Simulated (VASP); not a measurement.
Write the native input for VASP 6.6.1 that does the following.

| Quantity | Value |
| --- | --- |
| Task | density of states |
| Functional | PBE |
| Potentials or basis | VASP PAW PBE potentials, release 64 (Ni, O) |
| Cutoff | 520 eV |
| k mesh | 14 × 14 × 14 |
| Occupations | gaussian, width 0.05 eV |
| Spin | no spin polarisation |
| Dipole correction | no |
| k mesh for the DOS | 21 × 21 × 21 |
| Occupations for the DOS | tetrahedron |
| Further INCAR settings | ALGO = Normal; EDIFF = 1e-07 |

The system is NiO.

```xyz
2
Lattice="0.0000 2.0796 2.0796 2.0796 0.0000 2.0796 2.0796 2.0796 0.0000" Properties=species:S:1:pos:R:3 pbc="T T T"
Ni    0.0000    0.0000    0.0000
O     2.0796    2.0796    2.0796
```

These files were run (other wordings do the same):

POSCAR

```
NiO
1.0
    0.0000000000      2.0796301279      2.0796301279
    2.0796301279      0.0000000000      2.0796301279
    2.0796301279      2.0796301279      0.0000000000
Ni O
1 1
Direct
    0.0000000000      0.0000000000      0.0000000000
    0.5000000000      0.5000000000      0.5000000000
```

INCAR.step1

```
SYSTEM = NiO
PREC = Accurate
ENCUT = 520
EDIFF = 1E-7
ISMEAR = 0
SIGMA = 0.05
LREAL = .False.
LASPH = .True.
NELM = 80
ALGO = Normal
ISIF = 2
LWAVE = .False.
LCHARG = .True.
LMAXMIX = 4
GGA = PE
NBANDS = 15
```

KPOINTS.step1

```
Automatic mesh
0
Gamma
  14 14 14
  0 0 0
```

INCAR.step2

```
SYSTEM = NiO
PREC = Accurate
ENCUT = 520
EDIFF = 1E-7
ISMEAR = -5
SIGMA = 0.05
LREAL = .False.
LASPH = .True.
NELM = 80
ALGO = Normal
ISIF = 2
LWAVE = .False.
LCHARG = .False.
LMAXMIX = 4
GGA = PE
LORBIT = 11
NEDOS = 2001
ICHARG = 11
```

KPOINTS.step2

```
Automatic mesh
0
Gamma
  21 21 21
  0 0 0
```

Potentials or basis: VASP PAW PBE potentials, release 64 (Ni, O).

Launch:

```bash
$ cat potpaw_PBE.64/Ni/POTCAR potpaw_PBE.64/O/POTCAR > POTCAR
$ cp INCAR.step1 INCAR
$ cp KPOINTS.step1 KPOINTS
$ mpirun -np 1 vasp_std > vasp.out
$ cp INCAR.step2 INCAR
$ cp KPOINTS.step2 KPOINTS
$ mpirun -np 1 vasp_std > vasp.out
```

It gave:

* Valence electrons inside the program's atomic spheres: Ni 9.08; O 4.94

Caveat: the run has no spin polarisation; semilocal functionals often make such compounds metallic where correlation or magnetic order opens a gap, which also shifts bond lengths.

Wall time 48 s on 1 thread of Intel(R) Xeon(R) Platinum 8259CL CPU @ 2.50GHz (Skylake/Cascade Lake), with other jobs on the host, peak memory 0.19 GiB.
